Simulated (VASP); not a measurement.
Wanted: the native input for a VASP 6.6.1 run.

* Task: single point
* Functional: PBE
* Potentials or basis: VASP PAW PBE potentials, release 64 (K_sv)
* Cutoff: 520 eV
* k mesh: 10 × 6 × 6
* Occupations: gaussian, width 0.1 eV
* Spin: no spin polarisation
* Dipole correction: no
* Further INCAR settings: ALGO = Fast; EDIFF = 1e-06; NBANDS = 26

The structure of K lies in POSCAR:

```
K
1.0
    4.8649870120      0.0000000000      0.0000000000
    0.0000000000      8.1541618333      0.0000000000
    0.0000000000      0.0000000000      7.5839527389
K
4
Direct
    0.5000000000      0.6777580554      0.2500000000
    0.5000000000      0.3222419446      0.7500000000
    0.0000000000      0.1777580554      0.2500000000
    0.0000000000      0.8222419446      0.7500000000
```

This cell differs from its parent crystal: biaxial strain in the a-b plane: +1.5 %.

One way to write it, as run:

INCAR

```
SYSTEM = K
ALGO     = Fast           ! electronic algorithm
EDIFF    = 1E-6           ! SCF threshold, eV
ENCUT    = 520            ! plane-wave cutoff, eV
GGA      = PE             ! functional
ISIF     = 2              ! what is computed and relaxed
ISMEAR   = 0              ! smearing method
LASPH    = .TRUE.         ! aspherical terms in the spheres
LCHARG   = .FALSE.        ! write CHGCAR
LREAL    = .FALSE.        ! projectors in reciprocal space
LWAVE    = .FALSE.        ! write WAVECAR
NBANDS   = 26             ! bands
NELM     = 100            ! most SCF steps
PREC     = Accurate       ! precision mode
SIGMA    = 0.1            ! smearing width, eV
```

KPOINTS

```
k-points
0
G
  10 6 6
  0 0 0
```

Potentials or basis: VASP PAW PBE potentials, release 64 (K_sv).

Run with:

```sh
$ cat potpaw_PBE.64/K_sv/POTCAR > POTCAR
$ mpirun -np 1 vasp_std > vasp.out
```

Results of the run:

| Item | Value |
| --- | --- |
| Pressure | -0.1 GPa |
| Largest force | 0.004 eV/Å |
| Band gap on the k mesh | zero (bands 18 and 19 overlap by 1.49 eV) |

Caveat: the cell differs from its parent crystal (biaxial strain in the a-b plane: +1.5 %).

It took 6.2 min on 1 thread of Intel(R) Xeon(R) 6975P-C (Granite Rapids), on a shared host, peak memory 0.69 GiB.
